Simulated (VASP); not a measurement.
# AlO (P-3m1) in VASP: single point with PBE

Aim: the single point of AlO with PBE.

Everything below comes from runs of VASP 6.6.1. Logs are shortened: lines on timing, memory, paths and dates and some standing lists are left out, and cuts for length are marked.

### 1 The cell of the first run

It takes space group P-3m1 (No. 164, trigonal). The conventional cell has a = 2.973 Å, b = 2.973 Å, c = 7.785 Å, α = 90.00°, β = 90.00°, γ = 120.00°. Within 2.4 Å of Al (site symmetry 3m) lie 3 O at 1.84 Å. O (site symmetry 3m) has 3 Al at 1.84 Å within 2.4 Å.

### 2 Single point, PBE

INCAR reads:

```
SYSTEM = AlO
PREC = Accurate ; ENCUT = 600
EDIFF = 1E-6 ; ISMEAR = 0
SIGMA = 0.02 ; LREAL = .FALSE.
LASPH = .TRUE. ; NELM = 120
ALGO = Normal ; ISIF = 2
LWAVE = .FALSE. ; LCHARG = .TRUE.
GGA = PE ; LELF = .TRUE.
LVHAR = .TRUE. ; NBANDS = 17
GGA_COMPAT = .FALSE.
```

KPOINTS reads:

```
regular mesh
0
G
  12 12 4
  0 0 0
```

POSCAR reads:

```
AlO
1.0
    2.9731059046      0.0000000000      0.0000000000
   -1.4865529523      2.5747852415      0.0000000000
    0.0000000000      0.0000000000      7.7849531780
Al O
2 2
Direct
    0.0000000000      0.0000000000      0.6689004267
    0.0000000000      0.0000000000      0.3310995733
    0.3333333333      0.6666666667      0.7542305428
    0.6666666667      0.3333333333      0.2457694572
```

Potentials or basis: VASP PAW PBE potentials, release 64 (Al, O).

Started as:

```
> cat potpaw_PBE.64/Al/POTCAR potpaw_PBE.64/O/POTCAR > POTCAR
> mpirun -np 1 vasp_std > vasp.out
```

OUTCAR:

```text
SYSTEM = AlO
   PREC = Accurate
   ENCUT = 600
   EDIFF = 1E-6
   ISMEAR = 0
   LREAL = .FALSE.
   LASPH = .TRUE.
   NELM = 120
   ISIF = 2
   GGA = PE

 ion  position               nearest neighbor table
   1  0.000  0.000  0.669-   3 1.84   3 1.84   3 1.84   2 2.63
   2  0.000  0.000  0.331-   4 1.84   4 1.84   4 1.84   1 2.63
   3  0.333  0.667  0.754-   1 1.84   1 1.84   1 1.84
   4  0.667  0.333  0.246-   2 1.84   2 1.84   2 1.84

  LATTYP: Found a hexagonal cell.
 ALAT       =     2.9731059046
 C/A-ratio  =     2.6184580798

  Lattice vectors:

 A1 = (   2.9731059046,   0.0000000000,   0.0000000000)
 A2 = (  -1.4865529523,   2.5747852415,   0.0000000000)
 A3 = (   0.0000000000,   0.0000000000,   7.7849531780)

Analysis of symmetry for initial positions (statically):
=====================================================================
 Subroutine PRICEL returns:
 Original cell was already a primitive cell.

 Routine SETGRP: Setting up the symmetry group for a
 hexagonal supercell.

 Subroutine GETGRP returns: Found 12 space group operations
 (whereof 12 operations were pure point group operations)
 out of a pool of 24 trial point group operations.

The static configuration has the point symmetry D_3d.

Analysis of symmetry for dynamics (positions and initial velocities):
=====================================================================
 Subroutine PRICEL returns:
 Original cell was already a primitive cell.

 Routine SETGRP: Setting up the symmetry group for a
 hexagonal supercell.

 Subroutine GETGRP returns: Found 12 space group operations
 (whereof 12 operations were pure point group operations)
 out of a pool of 24 trial point group operations.

The dynamic configuration has the point symmetry D_3d.

 Subroutine INISYM returns: Found 12 space group operations
 (whereof 12 operations are pure point group operations),
 and found     1 'primitive' translations

----------------------------------------------------------------------------------------

                                     Primitive cell

  volume of cell :      59.5947

  direct lattice vectors                    reciprocal lattice vectors
     2.973105905  0.000000000  0.000000000     0.336348597  0.194190953  0.000000000
    -1.486552952  2.574785241  0.000000000     0.000000000  0.388381906  0.000000000
     0.000000000  0.000000000  7.784953178     0.000000000  0.000000000  0.128452924

  length of vectors
     2.973105905  2.973105905  7.784953178     0.388381906  0.388381906  0.128452924

  position of ions in fractional coordinates (direct lattice)
     0.000000000  0.000000000  0.668900427
     0.000000000  0.000000000  0.331099573
     0.333333333  0.666666667  0.754230543
     0.666666667  0.333333333  0.245769457

  ion indices of the primitive-cell ions
   primitive index   ion index
                 1           1
                 2           2
                 3           3
                 4           4

----------------------------------------------------------------------------------------

 KPOINTS: regular mesh

Automatic generation of k-mesh.
 Grid dimensions read from file:
 generate k-points for:   12   12    4

 Generating k-lattice:

  Cartesian coordinates                     Fractional coordinates (reciprocal lattice)
     0.028029050  0.016182579  0.000000000     0.083333333 -0.000000000  0.000000000
     0.000000000  0.032365159  0.000000000     0.000000000  0.083333333  0.000000000
     0.000000000  0.000000000  0.032113231     0.000000000  0.000000000  0.250000000

  Length of vectors
     0.032365159  0.032365159  0.032113231

  Shift w.r.t. Gamma in fractional coordinates (k-lattice)
     0.000000000  0.000000000  0.000000000

 Subroutine IBZKPT returns following result:
 ===========================================

 Found     69 irreducible k-points:

 Following reciprocal coordinates:
            Coordinates               Weight
  0.000000  0.000000  0.000000      1.000000
  0.083333 -0.000000  0.000000      6.000000
  0.166667 -0.000000  0.000000      6.000000
  0.250000 -0.000000  0.000000      6.000000
  0.333333 -0.000000  0.000000      6.000000
  0.416667  0.000000  0.000000      6.000000
[... 16 lines left out ...]
  0.166667 -0.000000  0.250000      6.000000
  0.000000  0.166667  0.250000      6.000000
 [... further k-points ...]
   k-points           NKPTS =     69   k-points in BZ     NKDIM =     69   number of bands    NBANDS=     17
   number of dos      NEDOS =    301   number of ions     NIONS =      4
   total plane-waves  NPLWV =  36864
   dimension x,y,z NGX =    24 NGY =   24 NGZ =   64
   dimension x,y,z NGXF=    48 NGYF=   48 NGZF=  128
   ions per type =               2   2
   NGX,Y,Z   is equivalent  to a cutoff of  13.42, 13.42, 13.67 a.u.
   NGXF,Y,Z  is equivalent  to a cutoff of  26.84, 26.84, 27.33 a.u.
 SYSTEM =  AlO
   PREC   = accura    normal or accurate (medium, high low for compatibility)
   ISTART =      0    job   : 0-new  1-cont  2-samecut
   ICHARG =      2    charge: 1-file 2-atom 10-const
   ISPIN  =      1    spin polarized calculation?
   LNONCOLLINEAR =      F non collinear calculations
   LSORBIT =      F    spin-orbit coupling
   LASPH  =      T    aspherical Exc in radial PAW
   ENCUT  =  600.0 eV  44.10 Ry    6.64 a.u.   5.94  5.94 15.55*2*pi/ulx,y,z
   NELM   =    120;   NELMIN=  2; NELMDL= -5     # of ELM steps
   EDIFF  = 0.1E-05   stopping-criterion for ELM
   LREAL  =      F    real-space projection
   EDIFFG = 0.1E-04   stopping-criterion for IOM
   NSW    =      0    number of steps for IOM
   IBRION =     -1    ionic relax: 0-MD 1-quasi-New 2-CG
   NFREE  =      0    steps in history (QN), initial steepest desc. (CG)
   ISIF   =      2    stress and relaxation
   ISYM   =      2    0-nonsym 1-usesym 2-fastsym
   POTIM  = 0.5000    time-step for ionic-motion
   TEBEG  =    0.0;   TEEND  =   0.0 temperature during run
   PSTRESS=    0.0 pullay stress
   NELECT =      18.0000    total number of electrons
   NUPDOWN=      -1.0000    fix difference up-down
   EMIN   =  10.00;   EMAX   =-10.00  energy-range for DOS
   EFERMI =   0.00;   METHOD = LEGACY
   ISMEAR =     0;   SIGMA  =   0.02  broadening in eV -4-tet -1-fermi 0-gaus
   EFERMI_NEDOS =   21; number of points for ismear=-14 and -15
   IALGO  =     38    algorithm
   IMIX   =      4    mixing-type and parameters
     AMIX     =   0.40;   BMIX     =  1.00
     AMIX_MAG =   1.60;   BMIX_MAG =  1.00
  volume/ion in A,a.u.               =      14.90       100.54
  Fermi-wavevector in a.u.,A,eV,Ry     =   1.098407  2.075688 16.415394  1.206497
  Thomas-Fermi vector in A             =   2.234784
   LORBIT       =      0    0 simple, 1 ext, 2 COOP (PROOUT), +10 PAW based schemes
   GGA     = PE    functional components
   LHFCALC =     F    Hartree Fock is set to
   AEXX    =    0.0000 exact exchange contribution
   IVDW    =     0    specifies the selected vdW correction
   LEPSILON=     F    determine dielectric tensor
   LRPA    =     F    only Hartree local field effects (RPA)
 non-spin polarized calculation
 Gauss-broadening in eV      SIGMA  =   0.02
  energy-cutoff  :      600.00
  volume of cell :       59.59
 maximum number of plane-waves:      2022
   NGX = 11   NGY = 11   NGZ = 31

 number of electron      18.0000007 magnetization

 Free energy of the ion-electron system (eV)
  ---------------------------------------------------
  ext. energy  EPLUGINS =         0.00000000
  ---------------------------------------------------
  free energy    TOTEN  =       -26.40419489 eV

  energy without entropy =      -26.40419489  energy(sigma->0) =      -26.40419489

 E-fermi :   4.4296     XC(G=0):  -8.8325

 val. band max:        4.2471271853   @ k =   0.3333   0.3333   0.5000
 cond. band min:       5.3525746020   @ k =   0.5000  -0.0000   0.5000
 fundamental gap:      1.1054474167
 Fermi energy:         4.4295772697

 k-point     1 :       0.0000    0.0000    0.0000
  band No.  band energies     occupation
      1     -16.3354      2.00000
      2     -16.2626      2.00000
      3      -3.2841      2.00000
      4      -1.0313      2.00000
      5      -0.3015      2.00000
      6      -0.3015      2.00000
[... 9 lines left out ...]
     16      15.6726      0.00000
     17      15.6726      0.00000

 k-point     2 :       0.0833   -0.0000    0.0000
  band No.  band energies     occupation
      1     -16.2815      2.00000
      2     -16.2113      2.00000
      3      -3.1937      2.00000
      4      -0.9920      2.00000
      5      -0.6212      2.00000
      6      -0.6005      2.00000
[... 9 lines left out ...]
     16      15.0598      0.00000
     17      15.9232      0.00000

 k-point     3 :       0.1667   -0.0000    0.0000
  band No.  band energies     occupation
      1     -16.1304      2.00000
      2     -16.0674      2.00000
      3      -2.9715      2.00000
      4      -1.4403      2.00000
      5      -1.2871      2.00000
      6      -0.7529      2.00000
[... 9 lines left out ...]
     16      14.3490      0.00000
     17      16.1572      0.00000

 k-point     4 :       0.2500   -0.0000    0.0000
  band No.  band energies     occupation
      1     -15.9130      2.00000
      2     -15.8613      2.00000
      3      -2.9307      2.00000
      4      -2.3178      2.00000
      5      -1.6754      2.00000
      6      -0.6545      2.00000
[... 9 lines left out ...]
     16      13.8580      0.00000
     17      14.9958      0.00000

 k-point     5 :       0.3333   -0.0000    0.0000
  band No.  band energies     occupation
      1     -15.6806      2.00000
      2     -15.6433      2.00000
      3      -3.3882      2.00000
      4      -3.1037      2.00000
      5      -1.3359      2.00000
      6      -0.8171      2.00000
[... 9 lines left out ...]
     16      13.4563      0.00000
     17      14.5834      0.00000

 k-point     6 :       0.4167    0.0000    0.0000
  band No.  band energies     occupation
      1     -15.4982      2.00000
      2     -15.4761      2.00000
      3      -3.8309      2.00000
      4      -3.6414      2.00000
      5      -0.9313      2.00000
      6      -0.8900      2.00000
[... 9 lines left out ...]
     16      13.7560      0.00000
     17      14.6442      0.00000

 k-point     7 :       0.5000   -0.0000    0.0000
  band No.  band energies     occupation
      1     -15.4273      2.00000
      2     -15.4144      2.00000
      3      -3.9976      2.00000
      4      -3.8326      2.00000
      5      -0.9721      2.00000
      6      -0.9296      2.00000
[... 9 lines left out ...]
     16      13.7523      0.00000
     17      14.8814      0.00000

 k-point     8 :       0.0833    0.0833    0.0000
  band No.  band energies     occupation
      1     -16.1790      2.00000
      2     -16.1136      2.00000
      3      -3.0344      2.00000
      4      -1.2094      2.00000
      5      -1.0929      2.00000
      6      -0.7900      2.00000
[... 9 lines left out ...]
     16      15.0964      0.00000
     17      15.6951      0.00000
[... 203 lines left out ...]
      1     -15.3071      2.00000
      2     -15.3071      2.00000
      3      -3.0190      2.00000
      4      -2.8501      2.00000
      5      -2.8501      2.00000
      6      -2.7869      2.00000
[... 9 lines left out ...]
     16      13.7245      0.00000
     17      14.3521      0.00000

 k-point    20 :       0.0000    0.0000    0.2500
  band No.  band energies     occupation
      1     -16.3302      2.00000
      2     -16.2679      2.00000
      3      -3.2456      2.00000
      4      -1.1561      2.00000
      5      -0.3005      2.00000
      6      -0.3005      2.00000
[... 9 lines left out ...]
     16      15.6606      0.00000
     17      15.6606      0.00000

 k-point    21 :       0.0833   -0.0000    0.2500
  band No.  band energies     occupation
      1     -16.2765      2.00000
      2     -16.2164      2.00000
      3      -3.1580      2.00000
      4      -1.1027      2.00000
      5      -0.6307      2.00000
      6      -0.5892      2.00000
[... 9 lines left out ...]
     16      15.0551      0.00000
     17      15.9207      0.00000

 k-point    22 :       0.0000    0.0833    0.2500
  band No.  band energies     occupation
      1     -16.2765      2.00000
      2     -16.2164      2.00000
      3      -3.1581      2.00000
      4      -1.1038      2.00000
      5      -0.6213      2.00000
      6      -0.5969      2.00000
[... 9 lines left out ...]
     16      15.0441      0.00000
     17      15.9069      0.00000

 k-point    23 :       0.1667   -0.0000    0.2500
  band No.  band energies     occupation
      1     -16.1258      2.00000
      2     -16.0721      2.00000
      3      -2.9477      2.00000
      4      -1.4408      2.00000
      5      -1.2563      2.00000
      6      -0.8634      2.00000
[... 9 lines left out ...]
     16      14.3464      0.00000
     17      16.3075      0.00000

 k-point    24 :       0.0000    0.1667    0.2500
  band No.  band energies     occupation
      1     -16.1258      2.00000
      2     -16.0720      2.00000
      3      -2.9487      2.00000
      4      -1.4349      2.00000
      5      -1.2644      2.00000
      6      -0.8578      2.00000
[... 9 lines left out ...]
     16      14.3494      0.00000
     17      15.8246      0.00000

 [... further k-points ...]

------------------------ aborting loop because EDIFF is reached ----------------------------------------

  FORCE on cell =-STRESS in cart. coord.  units (eV):
  Direction    XX          YY          ZZ          XY          YZ          ZX
  --------------------------------------------------------------------------------------
  -------------------------------------------------------------------------------------
  Total       -0.0430506     -0.0430506     -0.1068026     -0.0000000     -0.0000000     -0.0000000
  in kB       -1.1573979     -1.1573979     -2.8713433     -0.0000000     -0.0000000     -0.0000000
  external PRESSURE =      -1.7287130 kB  Pullay stress =       0.0000000 kB

 VOLUME and BASIS-vectors are now :
 -----------------------------------------------------------------------------
  energy-cutoff  :      600.00
  volume of cell :       59.59
      direct lattice vectors                 reciprocal lattice vectors
     2.973105905  0.000000000  0.000000000     0.336348597  0.194190953  0.000000000
    -1.486552952  2.574785241  0.000000000     0.000000000  0.388381906  0.000000000
     0.000000000  0.000000000  7.784953178     0.000000000  0.000000000  0.128452924

 POSITION                                       TOTAL-FORCE (eV/Angst)
 -----------------------------------------------------------------------------------
      0.00000      0.00000      5.20736        -0.000000      0.000000      0.022043
      0.00000      0.00000      2.57759         0.000000     -0.000000     -0.022043
     -0.00000      1.71652      5.87165         0.000000     -0.000000     -0.024444
      1.48655      0.85826      1.91330        -0.000000      0.000000      0.024444
 -----------------------------------------------------------------------------------
    total drift:                               -0.000000      0.000000      0.000000

  FREE ENERGIE OF THE ION-ELECTRON SYSTEM (eV)
  ---------------------------------------------------
  free  energy   TOTEN  =       -26.4041948867 eV

  energy  without entropy=      -26.4041948867  energy(sigma->0) =      -26.40419489
```

Run time: 42 s. Hardware: 1 thread of Intel Xeon 8481C, shared host; peak memory 0.22 GiB.

Results:

```yaml
Free_energy: -26.4042 eV
Pressure: -0.2 GPa
Largest_force: 0.024 eV/Å
Band_gap_on_the_k_mesh: 1.11 eV (least direct gap 1.79 eV)
```

Forces on the atoms (eV/Å):
```
Al   0.000  0.000  0.022
Al   0.000  0.000 -0.022
O    0.000  0.000 -0.024
O    0.000  0.000  0.024
```

Levels at points of the mesh, in eV from the valence-band top:
```csv
k point,band 5,band 6,band 7,band 8,band 9,band 10,band 11,band 12,band 13,band 14
"(0.00, 0.00, 0.00)",-4.55,-4.55,-4.54,-4.54,-2.56,1.90,3.70,7.32,8.16,10.58
"(0.50, 0.00, 0.00)",-5.22,-5.18,-4.71,-4.43,-0.66,1.15,4.21,6.68,7.82,8.11
"(0.00, 0.00, 0.50)",-4.55,-4.55,-4.54,-4.54,-2.20,1.35,4.53,6.07,9.43,10.59
"(0.50, 0.00, 0.50)",-5.21,-5.18,-4.65,-4.47,-0.69,1.11,4.33,6.85,7.34,8.73
```

A k mesh can miss the band edges.
